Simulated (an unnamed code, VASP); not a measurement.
CsI: VASP beside the unnamed code

Contents of INCAR:

```
SYSTEM = CsI
PREC     = Accurate       ! precision mode
ENCUT    = 500            ! plane-wave cutoff, eV
EDIFF    = 1E-6           ! SCF threshold, eV
ISMEAR   = -1             ! smearing method
SIGMA    = 0.05           ! smearing width, eV
LREAL    = .False.        ! projectors in reciprocal space
LASPH    = .True.         ! aspherical terms in the spheres
NELM     = 120            ! most SCF steps
ALGO     = Normal         ! electronic algorithm
ISIF     = 2              ! what is computed and relaxed
LWAVE    = .False.        ! write WAVECAR
LCHARG   = .True.         ! write CHGCAR
GGA      = RP             ! functional
IVDW     = 12             ! dispersion correction
LELF     = .True.         ! ELF
LVHAR    = .True.       
NBANDS   = 15             ! bands
GGA_COMPAT= .False.
```

The input KPOINTS:

```
regular mesh
0
Gamma
  6 6 6
  0 0 0
```

POSCAR

```
CsI
1.0
    4.4734758827      0.0000000000      0.0000000000
    0.0000000000      4.4734758827      0.0000000000
    0.0000000000      0.0000000000      4.4734758827
Cs I
1 1
Direct
    0.0000000000      0.0000000000      0.0000000000
    0.5000000000      0.5000000000      0.5000000000
```

The input input.yaml:

```yaml
crystal:
  lattice:
    - [4.4734758827, 0.0, 0.0]
    - [0.0, 4.4734758827, 0.0]
    - [0.0, 0.0, 4.4734758827]
  atoms:
    - { symbol: Cs, position: [0.0, 0.0, 0.0] }
    - { symbol: I, position: [0.5, 0.5, 0.5] }
hamiltonian:
  xc: rpbe
  pseudopotentials: { kind: paw }
  dispersion: d3bj
kpoints:
  mp_grid: { grid: [6, 6, 6] }
scf:
  occupations: { method: fermi_dirac, width: 0.05 }
output:
  forces: true
  stress: true
  eigenvalues: true
```

Alike in both runs: task single point; functional RPBE; dispersion D3(BJ); k mesh 6 × 6 × 6; occupations fermi-dirac, width 0.05 eV; no spin polarisation.

|  | VASP | unnamed code |
| --- | --- | --- |
| version | VASP 6.6.1 | unnamed code |
| potentials or method | VASP PAW PBE potentials, release 64 (Cs_sv, I) | unnamed-code PAW |
| plane-wave cutoff (eV) | 500 | 420 |
| valence electrons in the cell | 16 | 26 |

The unnamed code gave:

```
gap on the k mesh at the Fermi level (eV) : 4.28
least direct gap on the mesh (eV)         : 4.35
pressure (GPa)                            : -6.3
```

Which values does VASP return?

gap on the k mesh at the Fermi level (eV): 4.26; least direct gap on the mesh (eV): 4.34; pressure (GPa): -6.3.

VASP's potentials were made for PBE, not for RPBE. VASP's potentials hold 16 valence electrons a cell and the unnamed code's 26, so a difference there can come from the potentials and not from the codes.

Neither program's run includes spin-orbit coupling.

How long it took:

- unnamed code: 0.96 s of wall time on 2 threads of an Arm Neoverse V2, started by `dft run input.yaml --threads 2 --pin off --max-ram 5120MiB --backend cpu --events-out ev --progress --plain --runs-dir out`.

Each time is that of a single run on a shared host, so it is rough. A time includes anything else that the run computed. The unnamed code was a development build. These times show the scale of the cost.
